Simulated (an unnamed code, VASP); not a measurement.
Given: the input of a run of the unnamed code on RbCl.

Contents of input.yaml:

```yaml
crystal:
  lattice:
    - [0.0, 3.2520261836, 3.2520261836]
    - [3.2520261836, 0.0, 3.2520261836]
    - [3.2520261836, 3.2520261836, 0.0]
  atoms:
    - { symbol: Rb, position: [0.0, 0.0, 0.0] }
    - { symbol: Cl, position: [0.5, 0.5, 0.5] }
kpoints:
  mp_grid: { grid: [7, 7, 7] }
scf:
  occupations: { method: fermi_dirac, width: 0.05 }
hamiltonian:
  xc: lda
  pseudopotentials: { kind: all_electron, lapw: { basis_error: 0.001 } }
output:
  forces: true
  stress: true
  eigenvalues: true
```

Potentials or basis: all-electron LAPW, scalar-relativistic.

The run is started by

```sh
$ dft run input.yaml --threads 1 --pin off --max-ram 3072MiB --backend cpu --events-out ev --progress --plain --runs-dir out
```

Translate it to VASP 6.6.1. Potentials there: VASP PAW LDA potentials, release 64 (Rb_sv, Cl).

As run (the cutoff follows the program's own potentials):

Contents of INCAR:

```
SYSTEM = RbCl
PREC = Accurate
ENCUT = 500
EDIFF = 1E-6
ISMEAR = -1
SIGMA = 0.05
LREAL = .FALSE.
LASPH = .TRUE.
NELM = 120
ALGO = Normal
ISIF = 2
LWAVE = .FALSE.
LCHARG = .FALSE.
GGA = CA
NBANDS = 15
GGA_COMPAT = .FALSE.
```

The input KPOINTS:

```
Automatic mesh
0
G
  7 7 7
  0 0 0
```

File POSCAR:

```
RbCl
1.0
    0.0000000000      3.2520261836      3.2520261836
    3.2520261836      0.0000000000      3.2520261836
    3.2520261836      3.2520261836      0.0000000000
Rb Cl
1 1
Direct
    0.0000000000      0.0000000000      0.0000000000
    0.5000000000      0.5000000000      0.5000000000
```

Potentials or basis: VASP PAW LDA potentials, release 64 (Rb_sv, Cl).

Run with:

```sh
$ cat potpaw_LDA.64/Rb_sv/POTCAR potpaw_LDA.64/Cl/POTCAR > POTCAR
$ mpirun -np 1 vasp_std > vasp.out
```

Both were run:

|  | VASP | unnamed code | unnamed code less VASP |
| --- | --- | --- | --- |
| gap on the k mesh at the Fermi level (eV) | 4.66 | 4.66 | -0.006 |
| least direct gap on the mesh (eV) | 4.66 | 4.66 | -0.006 |
| pressure (GPa) | -1.1 | -1.1 | -0.02 |

LDA's correlation is that of Perdew and Zunger in VASP and of Perdew and Wang (1992) in the unnamed code. The unnamed code ran all-electron here, and VASP with PAW potentials.

Cost of the runs:

- unnamed code: 3.8 s of wall time on 1 thread of an Arm Neoverse V1, started by `dft run input.yaml --threads 1 --pin off --max-ram 3072MiB --backend cpu --events-out ev --progress --plain --runs-dir out`.

Each run was timed once on a host shared with other jobs, which can slow it. A time includes anything else that the run computed. The unnamed code was a development build.
